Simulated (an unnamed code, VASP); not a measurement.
## Sb4C3: VASP beside the unnamed code

```
CELL_PARAMETERS angstrom
0.00000 5.09462 5.09462
5.09462 0.00000 5.09462
5.09462 5.09462 0.00000
ATOMIC_POSITIONS crystal
Sb 0.87601 0.37196 0.87601
Sb 0.87601 0.87601 0.87601
Sb 0.37196 0.87601 0.87601
Sb 0.87601 0.87601 0.37196
C 0.00000 0.00000 0.00000
C 0.25000 0.25000 0.25000
C 0.75000 0.75000 0.75000
```

Alike in both runs: functional PBE; k mesh 6 × 6 × 6; occupations gaussian, width 0.1 eV; no spin polarisation.

The unnamed code relaxed the structure, and its values are those at the end. VASP's run is a single point on that final structure, the one shown.

|  | VASP | unnamed code |
| --- | --- | --- |
| version | VASP 6.6.1 | unnamed code |
| potentials or method | VASP PAW PBE potentials, release 64 (Sb, C) | scalar-relativistic, plane waves, PAW |
| plane-wave cutoff (eV) | 520 | 420 |
| valence electrons in the cell | 32 | 72 |

```csv
,VASP,unnamed code,unnamed code less VASP
gap on the k mesh at the Fermi level (eV),none,none,-
pressure (GPa),0.1,0.0,-0.08
rms of the force components (eV/Å),0.004,0.000,-0.0034
```

A gap of «none» marks a metal or a gap that the smearing closes. The functional is the same, so the differences come from potentials, cutoffs and numerics. VASP's potentials hold 32 valence electrons a cell and the unnamed code's 72, so a difference there can come from the potentials and not from the codes.

Neither program's run includes spin-orbit coupling.

Time and hardware:

|  | VASP | unnamed code |
| --- | --- | --- |
| wall time | not given | 54 s |
| run on | 1 core | 1 thread |
| processor | Intel Xeon Platinum 8259CL (Skylake/Cascade Lake) | Intel Xeon Platinum 8488C (Sapphire Rapids) |
| launch command | `mpirun -np 1 vasp_std > vasp.out` | `dft run input.yaml --threads 1 --pin off --max-ram 2048MiB --backend cpu --events-out ev --progress --plain --runs-dir out` |

Each time is that of a single run on a host shared with other jobs, which can slow it. The unnamed code's time covers its whole relaxation, of 3 steps. The unnamed code was a development build. These times show the scale of the cost.
